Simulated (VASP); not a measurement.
# Be4Sb3 (Im-3m) in VASP: a series of runs

Runs on Be4Sb3. Level: PBE. Tasks: relaxation of cell and atoms, single point.

Program: VASP 6.6.1. These are calculated values, not measurements. Logs are shortened: lines on timing, memory, paths and dates and some standing lists are left out, and cuts for length are marked.

## (1) The cell of the first run

Symmetry: Im-3m, No. 229, cubic system. The conventional cell has a = 6.404 Å, b = 6.404 Å, c = 6.404 Å, α = 90.00°, β = 90.00°, γ = 90.00°. Within 3.7 Å of Be (site symmetry -3m) lie 6 Sb at 2.77 Å and 6 Be at 3.20 Å. Sb (site symmetry 4/mmm) has 8 Be at 2.77 Å and 4 Sb at 3.20 Å within 3.7 Å.

The cell was generated, and may not be a known phase.

## (2) Relaxation of cell and atoms, PBE

The input, INCAR:

```
SYSTEM = Be4Sb3
PREC = Accurate
ENCUT = 600
EDIFF = 1E-7
ISMEAR = 0
SIGMA = 0.1
LREAL = .FALSE.
LASPH = .TRUE.
NELM = 120
ALGO = Normal
ISIF = 3
LWAVE = .FALSE.
LCHARG = .FALSE.
GGA = PE
IBRION = 2
NSW = 90
EDIFFG = -0.04
GGA_COMPAT = .FALSE.
NELMIN = 4
```

The input, KPOINTS:

```
Automatic mesh
0
G
  4 4 4
  0 0 0
```

The input, POSCAR:

```
Be4Sb3
1.0
   -3.2022022300      3.2022022300      3.2022022300
    3.2022022300     -3.2022022300      3.2022022300
    3.2022022300      3.2022022300     -3.2022022300
Be Sb
4 3
Direct
    0.5000000000      0.5000000000      0.5000000000
    0.0000000000      0.0000000000      0.5000000000
    0.0000000000      0.5000000000      0.0000000000
    0.5000000000      0.0000000000      0.0000000000
    0.0000000000      0.5000000000      0.5000000000
    0.5000000000      0.0000000000      0.5000000000
    0.5000000000      0.5000000000      0.0000000000
```

Potentials or basis: VASP PAW PBE potentials, release 64 (Be, Sb).

Command:

```sh
cat potpaw_PBE.64/Be/POTCAR potpaw_PBE.64/Sb/POTCAR > POTCAR
mpirun -np 1 vasp_std > vasp.out
```

OUTCAR:

```text
SYSTEM = Be4Sb3
   PREC = Accurate
   ENCUT = 600
   EDIFF = 1E-7
   ISMEAR = 0
   LREAL = .FALSE.
   LASPH = .TRUE.
   NELM = 120
   ISIF = 3
   GGA = PE
   IBRION = 2
   NSW = 90
   EDIFFG = -0.04
   NELMIN = 4

 ion  position               nearest neighbor table
   1  0.500  0.500  0.500-   5 2.77   6 2.77   7 2.77   7 2.77   6 2.77   5 2.77
   2  0.000  0.000  0.500-   5 2.77   6 2.77   7 2.77   5 2.77   6 2.77   7 2.77
   3  0.000  0.500  0.000-   5 2.77   6 2.77   7 2.77   5 2.77   7 2.77   6 2.77
   4  0.500  0.000  0.000-   5 2.77   6 2.77   7 2.77   6 2.77   7 2.77   5 2.77
   5  0.000  0.500  0.500-   1 2.77   2 2.77   3 2.77   4 2.77   3 2.77   2 2.77   1 2.77   4 2.77
                             6 3.20   7 3.20   6 3.20   7 3.20
   6  0.500  0.000  0.500-   1 2.77   2 2.77   3 2.77   4 2.77   4 2.77   1 2.77   2 2.77   3 2.77
                             7 3.20   5 3.20   5 3.20   7 3.20
   7  0.500  0.500  0.000-   1 2.77   2 2.77   3 2.77   4 2.77   1 2.77   4 2.77   3 2.77   2 2.77
                             6 3.20   5 3.20   5 3.20   6 3.20

  LATTYP: Found a body centered cubic cell.
 ALAT       =     6.4044044600

  Lattice vectors:

 A1 = (  -3.2022022300,   3.2022022300,   3.2022022300)
 A2 = (   3.2022022300,  -3.2022022300,   3.2022022300)
 A3 = (   3.2022022300,   3.2022022300,  -3.2022022300)

Analysis of symmetry for initial positions (statically):
=====================================================================
 Subroutine PRICEL returns:
 Original cell was already a primitive cell.

 Routine SETGRP: Setting up the symmetry group for a
 body centered cubic supercell.

 Subroutine GETGRP returns: Found 48 space group operations
 (whereof 48 operations were pure point group operations)
 out of a pool of 48 trial point group operations.

The static configuration has the point symmetry O_h .

Analysis of symmetry for dynamics (positions and initial velocities):
=====================================================================
 Subroutine PRICEL returns:
 Original cell was already a primitive cell.

 Routine SETGRP: Setting up the symmetry group for a
 body centered cubic supercell.

 Subroutine GETGRP returns: Found 48 space group operations
 (whereof 48 operations were pure point group operations)
 out of a pool of 48 trial point group operations.

The dynamic configuration has the point symmetry O_h .

[... 167 lines left out ...]
     -1.60110      1.60110      1.60110         0.000000     -0.000000     -0.000000
      3.20220      0.00000      0.00000        -0.000000      0.000000     -0.000000
      0.00000      3.20220      0.00000         0.000000      0.000000      0.000000
      0.00000      0.00000      3.20220         0.000000     -0.000000     -0.000000
 -----------------------------------------------------------------------------------
    total drift:                               -0.000000     -0.000000     -0.000000

  FREE ENERGIE OF THE ION-ELECTRON SYSTEM (eV)
  ---------------------------------------------------
  free  energy   TOTEN  =       -21.3224152600 eV

  energy  without entropy=      -21.2913953624  energy(sigma->0) =      -21.30690531

--------------------------------------- Ionic step        2  -------------------------------------------

 number of electron      23.0000001 magnetization

 Free energy of the ion-electron system (eV)
  ---------------------------------------------------
  ext. energy  EPLUGINS =         0.00000000
  ---------------------------------------------------
  free energy    TOTEN  =       -21.32697654 eV

  energy without entropy =      -21.29709739  energy(sigma->0) =      -21.31203696

 E-fermi :   6.8669     XC(G=0):  -9.6066

 val. band max:        6.8149480561   @ k =   0.0000   0.0000   0.0000
 cond. band min:       6.8901316583   @ k =   0.5000   0.5000   0.2500
 fundamental gap:      0.0751836022
 Fermi energy:         6.8668910565

 k-point     1 :       0.0000    0.0000    0.0000
  band No.  band energies     occupation
      1      -5.8217      2.00000
      2      -1.4576      2.00000
      3      -1.4576      2.00000
      4       1.0486      2.00000
      5       1.0486      2.00000
      6       1.0486      2.00000
      7       3.0819      2.00000
      8       3.0819      2.00000
      9       3.0819      2.00000
     10       4.8804      2.00000
     11       4.8804      2.00000
     12       4.8804      2.00000
     13       6.8149      1.53741
     14       8.0129      0.00000
[... 113 lines left out ...]
      2      -4.2026      2.00000
      3      -1.0759      2.00000
      4      -0.2594      2.00000
      5      -0.2594      2.00000
      6      -0.2594      2.00000
      7       5.4130      2.00000
      8       5.4130      2.00000
      9       5.4130      2.00000
     10       6.5200      2.00000
     11       6.5200      2.00000
     12       6.5200      2.00000
     13       6.7952      1.68928
     14       8.2125      0.00000
     15      10.0742      0.00000

------------------------ aborting loop because EDIFF is reached ----------------------------------------

  FORCE on cell =-STRESS in cart. coord.  units (eV):
  Direction    XX          YY          ZZ          XY          YZ          ZX
  --------------------------------------------------------------------------------------
  -------------------------------------------------------------------------------------
  Total       -0.0077970     -0.0077970     -0.0077970      0.0000000      0.0000000     -0.0000000
  in kB       -0.0937997     -0.0937997     -0.0937997      0.0000000      0.0000000     -0.0000000
  external PRESSURE =      -0.0937997 kB  Pullay stress =       0.0000000 kB

 VOLUME and BASIS-vectors are now :
 -----------------------------------------------------------------------------
  energy-cutoff  :      600.00
  volume of cell :      133.18
      direct lattice vectors                 reciprocal lattice vectors
    -3.217063827  3.217063827  3.217063827     0.000000000  0.155421225  0.155421225
     3.217063827 -3.217063827  3.217063827     0.155421225  0.000000000  0.155421225
     3.217063827  3.217063827 -3.217063827     0.155421225  0.155421225  0.000000000

 POSITION                                       TOTAL-FORCE (eV/Angst)
 -----------------------------------------------------------------------------------
      1.60853      1.60853      1.60853        -0.000000     -0.000000      0.000000
      4.82560     -1.60853      1.60853        -0.000000      0.000000      0.000000
     -1.60853      1.60853      4.82560        -0.000000      0.000000      0.000000
      4.82560      1.60853      1.60853        -0.000000      0.000000      0.000000
      0.00000      3.21706      3.21706         0.000000     -0.000000     -0.000000
      0.00000      3.21706      0.00000        -0.000000     -0.000000      0.000000
      3.21706      3.21706      0.00000         0.000000      0.000000     -0.000000
 -----------------------------------------------------------------------------------
    total drift:                               -0.000000     -0.000000      0.000000

  FREE ENERGIE OF THE ION-ELECTRON SYSTEM (eV)
  ---------------------------------------------------
  free  energy   TOTEN  =       -21.3269765367 eV

  energy  without entropy=      -21.2970973919  energy(sigma->0) =      -21.31203696

 reached required accuracy - stopping structural energy minimisation
```

Run time: 1.7 min. Hardware: 1 thread of Intel Xeon 8481C, shared host; peak memory 0.33 GiB.

What came out:

| Property | Result |
| --- | --- |
| Free energy | -21.3270 eV |
| Relaxed volume | 19.03 Å³/atom |
| Relaxed cell | a = 5.572 Å, b = 5.572 Å, c = 5.572 Å, α = 109.47°, β = 109.47°, γ = 109.47° |
| Space group after relaxing (to 0.1 Å) | Im-3m (No. 229) |
| Energy gained by relaxing | 0.7 meV/atom |
| Ionic steps | 2 |
| Pressure after relaxing | 0.0 GPa |
| Band gap on the k mesh | zero (an odd number of electrons rules out a gap without spin polarisation) |

The path:
```csv
step,energy change (eV),largest force (eV/Å),pressure (GPa),volume (Å³)
1,0.0000,0.0000,0.82,131.34
2,-0.0046,0.0000,-0.01,133.18
```

Final structure:
```
CELL_PARAMETERS angstrom
-3.21706 3.21706 3.21706
3.21706 -3.21706 3.21706
3.21706 3.21706 -3.21706
ATOMIC_POSITIONS crystal
Be 0.50000 0.50000 0.50000
Be 0.00000 0.00000 0.50000
Be 0.00000 0.50000 0.00000
Be 0.50000 0.00000 0.00000
Sb 0.00000 0.50000 0.50000
Sb 0.50000 0.00000 0.50000
Sb 0.50000 0.50000 0.00000
```

Caveat: spin-orbit coupling is left out, which moves the levels of the heavy elements; an odd number of electrons without spin polarisation forces a metal; a magnetic or distorted state may lie lower.

## (3) Single point, PBE

The input, INCAR:

```
SYSTEM = Be4Sb3
ALGO = Normal ; EDIFF = 1E-6
ENCUT = 600 ; GGA = PE
GGA_COMPAT = .False. ; ISIF = 2
ISMEAR = 0 ; LASPH = .True.
LCHARG = .False. ; LREAL = .False.
LWAVE = .False. ; NBANDS = 20
NELM = 120 ; PREC = Accurate
SIGMA = 0.1
```

The input, KPOINTS:

```
k-points
0
Gamma
  4 4 4
  0 0 0
```

POSCAR is that of step 2.

Potentials or basis: VASP PAW PBE potentials, release 64 (Be, Sb).

Command:

```sh
cat potpaw_PBE.64/Be/POTCAR potpaw_PBE.64/Sb/POTCAR > POTCAR
mpirun -np 1 vasp_std > vasp.out
```

It took 22 s on 1 thread of Intel Xeon 8481C, shared host; peak memory 0.31 GiB.

It converged, with:

* Free energy: -21.3224 eV
* Pressure: 0.8 GPa
* Band gap on the k mesh: zero (an odd number of electrons rules out a gap without spin polarisation)

Levels at points of the mesh, in eV from the Fermi level:
```tsv
k point	band 10	band 11	band 12	band 13	band 14	band 15
(0.00, 0.00, 0.00)	-1.99	-1.99	-1.99	-0.02	1.16	1.16
(0.50, 0.00, 0.00)	-2.24	-0.47	0.86	1.05	1.34	1.65
(0.50, 0.50, 0.50)	-0.37	-0.37	-0.37	-0.05	1.40	3.27
```

Caveat: spin-orbit coupling is left out, which moves the levels of the heavy elements; an odd number of electrons without spin polarisation forces a metal; a magnetic or distorted state may lie lower.

The gap in the log of VASP goes by the Fermi energy; the results here count the filled bands.